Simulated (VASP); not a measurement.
C: single point with PBE

The system is C.

```
C
1.0
     3.46573    0.00341    0.04340
    -0.61252    2.49336   -0.09302
    -1.94323   -1.02089    3.20749
C
2
Direct
  0.12486 0.03072 0.10127
  0.12478 0.53039 0.10125
```

The cell was generated, and may not be a known phase.

```yaml
Program: VASP 6.6.1
Task: single point
Functional: PBE
Potentials_or_basis: VASP PAW PBE potentials, release 64 (C)
Cutoff: 520 eV
k_mesh: 6 × 8 × 4
Occupations: gaussian, width 0.1 eV
Spin: no spin polarisation
Dipole_correction: no
Further_INCAR_settings: ALGO = Normal; EDIFF = 1e-06; NBANDS = 11
```

```yaml
Pressure: -0.1 GPa
Largest_force: 0.017 eV/Å
Band_gap_on_the_k_mesh: zero (bands 4 and 5 overlap by 0.55 eV)
```

Forces on the atoms (eV/Å):
```
C    0.004 -0.017  0.000
C   -0.004  0.017  0.000
```

Stress tensor (GPa, compression positive):
```
 0.14  0.05  0.11
 0.05 -0.26  0.00
 0.11  0.00 -0.15
```

Levels at points of the mesh, in eV from the Fermi level:
```
           k point  band 1  band 2  band 3  band 4  band 5  band 6  band 7  band 8
(0.00, 0.00, 0.00)  -16.57   -9.03   -4.62   -4.36    4.97    8.74   10.82   11.01
(0.50, 0.00, 0.00)  -16.06   -9.06   -6.24   -5.26    6.71    8.22   11.14   11.36
(0.00, 0.50, 0.00)  -13.36  -13.35   -0.17   -0.15    0.46    0.48   10.50   10.50
(0.50, 0.50, 0.00)  -13.30  -13.29   -0.41   -0.40    0.31    0.33   11.18   11.19
(0.00, 0.00, 0.50)  -16.24   -9.05   -6.24   -4.57    7.80    8.40    9.79   10.91
(0.50, 0.00, 0.50)  -16.20   -9.04   -6.28   -4.65    7.68    8.55    9.95   10.83
(0.00, 0.50, 0.50)  -13.35  -13.34   -0.23   -0.22    0.35    0.36   11.07   11.08
(0.50, 0.50, 0.50)  -13.22  -13.21   -0.51   -0.49   -0.25   -0.24   13.76   13.77
```

Run time: 17 s on 1 thread of AMD EPYC 9R45 96-Core Processor (Zen 5), with other jobs on the host, peak memory 0.12 GiB.

Caveat: the k points lie up to 0.42 Å⁻¹ apart, too coarse for converged energies and pressures of a metal.
